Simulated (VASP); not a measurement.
# Ni in VASP: further runs, part 2 of 2

VASP 6.6.1.

**3. Single point, PBEsol**

This run uses another cell than the first one: it holds 1 atom, not 3.

Input file INCAR:

```
PREC = Accurate ; ENCUT = 520
EDIFF = 1E-6 ; ISMEAR = 0
SIGMA = 0.1 ; LREAL = False
LASPH = True ; NELM = 100
ALGO = Normal ; ISIF = 2
LWAVE = False ; LCHARG = False
GGA = PS ; NBANDS = 11
```

Input file KPOINTS:

```
Automatic mesh
0
Gamma
  28 28 28
```

Input file POSCAR:

```
Ni
1.0
   -1.3742438983      1.3742438983      1.3742438983
    1.3742438983     -1.3742438983      1.3742438983
    1.3742438983      1.3742438983     -1.3742438983
Ni
1
Direct
    0.0000000000      0.0000000000      0.0000000000
```

Potentials or basis: VASP PAW PBE potentials, release 64 (Ni).

Run with:

```bash
cat potpaw_PBE.64/Ni/POTCAR > POTCAR
mpirun -np 1 vasp_std > vasp.out
```

OUTCAR:

```text
PREC = Accurate
   ENCUT = 520
   EDIFF = 1E-6
   ISMEAR = 0
   LREAL = False
   LASPH = True
   NELM = 100
   ISIF = 2
   GGA = PS

 ion  position               nearest neighbor table
   1  0.000  0.000  0.000-

  LATTYP: Found a body centered cubic cell.
 ALAT       =     2.7484877966

  Lattice vectors:

 A1 = (  -1.3742438983,   1.3742438983,   1.3742438983)
 A2 = (   1.3742438983,  -1.3742438983,   1.3742438983)
 A3 = (   1.3742438983,   1.3742438983,  -1.3742438983)

Analysis of symmetry for initial positions (statically):
=====================================================================
 Subroutine PRICEL returns:
 Original cell was already a primitive cell.

 Routine SETGRP: Setting up the symmetry group for a
 body centered cubic supercell.

 Subroutine GETGRP returns: Found 48 space group operations
 (whereof 48 operations were pure point group operations)
 out of a pool of 48 trial point group operations.

The static configuration has the point symmetry O_h .

[... 164 lines left out ...]
 Fermi energy:         9.6558503610

 k-point     1 :       0.0000    0.0000    0.0000
  band No.  band energies     occupation
      1       0.4751      2.00000
      2       7.6342      2.00000
      3       7.6342      2.00000
      4       7.6342      2.00000
      5       9.0817      2.00000
      6       9.0817      2.00000
      7      36.6226      0.00000
      8      36.6226      0.00000
      9      36.6226      0.00000
     10      41.8512      0.00000
     11      41.8512      0.00000
[... 309 lines left out ...]
 k-point    24 :       0.3214    0.0357    0.0000
  band No.  band energies     occupation
      1       4.3392      2.00000
      2       6.8474      2.00000
      3       7.7486      2.00000
      4       8.9319      2.00000
      5       9.2159      2.00000
      6       9.4918      1.97969
      7      21.5640      0.00000
      8      30.1823      0.00000
      9      31.9073      0.00000
     10      34.9857      0.00000
     11      38.4307      0.00000

 [... further k-points ...]

------------------------ aborting loop because EDIFF is reached ----------------------------------------

  FORCE on cell =-STRESS in cart. coord.  units (eV):
  Direction    XX          YY          ZZ          XY          YZ          ZX
  --------------------------------------------------------------------------------------
  -------------------------------------------------------------------------------------
  Total       -0.0008511     -0.0008511     -0.0008511     -0.0000000     -0.0000000      0.0000000
  in kB       -0.1313460     -0.1313460     -0.1313460     -0.0000000     -0.0000000      0.0000000
  external PRESSURE =      -0.1313460 kB  Pullay stress =       0.0000000 kB

 VOLUME and BASIS-vectors are now :
 -----------------------------------------------------------------------------
  energy-cutoff  :      520.00
  volume of cell :       10.38
      direct lattice vectors                 reciprocal lattice vectors
    -1.374243898  1.374243898  1.374243898     0.000000000  0.363836434  0.363836434
     1.374243898 -1.374243898  1.374243898     0.363836434  0.000000000  0.363836434
     1.374243898  1.374243898 -1.374243898     0.363836434  0.363836434  0.000000000

 POSITION                                       TOTAL-FORCE (eV/Angst)
 -----------------------------------------------------------------------------------
      0.00000      0.00000      0.00000         0.000000     -0.000000      0.000000
 -----------------------------------------------------------------------------------
    total drift:                                0.000000      0.000000      0.000000

  FREE ENERGIE OF THE ION-ELECTRON SYSTEM (eV)
  ---------------------------------------------------
  free  energy   TOTEN  =        -6.0301340994 eV

  energy  without entropy=       -6.0207193777  energy(sigma->0) =       -6.02542674
```

OSZICAR:

```text
N       E                     dE             d eps       ncg     rms          rms(c)
DAV:   1     0.280184566327E+02    0.28018E+02   -0.49164E+03 14253   0.125E+03
DAV:   2    -0.627748272609E+01   -0.34296E+02   -0.32550E+02 14184   0.173E+02
DAV:   3    -0.719751897758E+01   -0.92004E+00   -0.90831E+00 15338   0.327E+01
DAV:   4    -0.720514495621E+01   -0.76260E-02   -0.76238E-02 15554   0.267E+00
DAV:   5    -0.720530219352E+01   -0.15724E-03   -0.15723E-03 15766   0.365E-01    0.106E+01
DAV:   6    -0.635085413567E+01    0.85445E+00   -0.14895E+01 16056   0.554E+01    0.539E+00
DAV:   7    -0.605267237196E+01    0.29818E+00   -0.23887E+00 16089   0.206E+01    0.185E+00
DAV:   8    -0.603206823739E+01    0.20604E-01   -0.37792E-02 19725   0.195E+00    0.496E-01
DAV:   9    -0.603012452636E+01    0.19437E-02   -0.10802E-03 18778   0.308E-01    0.554E-02
DAV:  10    -0.603013433107E+01   -0.98047E-05   -0.41375E-05 20690   0.410E-02    0.332E-02
DAV:  11    -0.603013409945E+01    0.23162E-06   -0.10422E-06 10677   0.165E-02
   1 F= -.60301341E+01 E0= -.60254267E+01  d E =-.941472E-02
```

Wall time 35 s (1 thread of Intel Xeon Platinum 8488C (Sapphire Rapids), shared host); peak memory 0.18 GiB.

What came out:

```
Free energy            : -6.0301 eV
Pressure               : 0.0 GPa
Band gap on the k mesh : zero (band 5 reaches 10.09 eV, above the bottom of band 6 at 9.01 eV)
```

Levels at points of the mesh, in eV from the Fermi level:
```csv
k point,band 3,band 4,band 5,band 6,band 7,band 8
"(0.00, 0.00, 0.00)",-2.02,-2.02,-0.57,-0.57,26.97,26.97
"(0.50, 0.00, 0.00)",-0.63,-0.40,0.24,0.44,7.07,19.56
"(0.50, 0.50, 0.50)",0.19,0.19,0.19,10.12,10.12,10.12
```

Caveat: the PAW data sets were made with another functional, which shifts forces and pressure a little; the run has no spin polarisation. Spin polarisation is off, so any magnetic state and its effect on volume and gap are missing.

**4. Relaxation of cell and atoms, PBEsol**

This run uses another cell than the first one: it holds 1 atom, not 3.

Input file INCAR:

```
SYSTEM = Ni
PREC     = Accurate       ! precision mode
ENCUT    = 600            ! plane-wave cutoff, eV
EDIFF    = 1E-7           ! SCF threshold, eV
ISMEAR   = 0              ! smearing method
SIGMA    = 0.1            ! smearing width, eV
LREAL    = .False.        ! projectors in reciprocal space
LASPH    = .True.         ! aspherical terms in the spheres
NELM     = 100            ! most SCF steps
ALGO     = Normal         ! electronic algorithm
ISIF     = 3              ! what is computed and relaxed
LWAVE    = .False.        ! write WAVECAR
LCHARG   = .False.        ! write CHGCAR
GGA      = PS             ! functional
IBRION   = 2              ! ionic algorithm
NSW      = 100            ! ionic steps
EDIFFG   = -0.01          ! ionic threshold
```

Input file KPOINTS:

```
regular mesh
0
Gamma
  28 28 28
  0 0 0
```

POSCAR is that of step 3.

Run with:

```bash
cat potpaw_PBE.64/Ni/POTCAR > POTCAR
mpirun -np 1 vasp_std > vasp.out
```

Wall time 40 s (1 thread of Intel Xeon Platinum 8488C (Sapphire Rapids), shared host); peak memory 0.19 GiB.

The run converged. Its results:

| Quantity | Value |
| --- | --- |
| Free energy | -6.0299 eV |
| Pressure after relaxing | -0.1 GPa |
| Band gap on the k mesh | zero (band 5 reaches 10.09 eV, above the bottom of band 6 at 9.01 eV) |

Final structure:
```cif
data_structure
_symmetry_space_group_name_H-M 'P 1'
_symmetry_Int_Tables_number 1
_cell_length_a 2.3803
_cell_length_b 2.3803
_cell_length_c 2.3803
_cell_angle_alpha 109.471
_cell_angle_beta 109.471
_cell_angle_gamma 109.471
_cell_volume 10.38
loop_
_atom_site_label
_atom_site_type_symbol
_atom_site_fract_x
_atom_site_fract_y
_atom_site_fract_z
_atom_site_occupancy
Ni1 Ni 0.00000 0.00000 0.00000 1
```

Levels at points of the mesh, in eV from the Fermi level:
| k point | band 3 | band 4 | band 5 | band 6 | band 7 | band 8 |
| --- | --- | --- | --- | --- | --- | --- |
| (0.00, 0.00, 0.00) | -2.02 | -2.02 | -0.57 | -0.57 | 26.97 | 26.97 |
| (0.50, 0.00, 0.00) | -0.63 | -0.40 | 0.24 | 0.44 | 7.07 | 19.56 |
| (0.50, 0.50, 0.50) | 0.19 | 0.19 | 0.19 | 10.12 | 10.12 | 10.12 |

Caveat: the relaxation stopped at its first step, so nothing moved; the PAW data sets were made with another functional, which shifts forces and pressure a little; the run has no spin polarisation. Spin polarisation is off, so any magnetic state and its effect on volume and gap are missing.

**5. Summary**

| task | spin | cell | k mesh | cutoff (eV) | gap on the mesh (eV) | pressure (GPa) |
| --- | --- | --- | --- | --- | --- | --- |
| single point | collinear, ferromagnetic start | a = 3.885, b = 3.885, c = 2.382 Å, angles 90.0, 90.0, 120.0°, 3 atoms | 6 × 6 × 6 | 520 | none | -0.1 |
| single point | off | a = 2.380 Å, angles 109.5°, 1 atom | 28 × 28 × 28 | 520 | none | 0.0 |
| relaxation of cell and atoms | off | relaxed from a = 2.380 Å, angles 109.5°, 1 atom | 28 × 28 × 28 | 600 | none | -0.1 |

Alike in all rows: level PBEsol; potentials or basis VASP PAW PBE potentials, release 64 (Ni); smearing gaussian 0.1 eV.

Caveats: some runs use coarse meshes; the PAW data sets were made with another functional, which shifts forces and pressure a little; the relaxation stopped at its first step, so nothing moved (some runs).

Absolute energies hang on the potentials; compare differences alone.
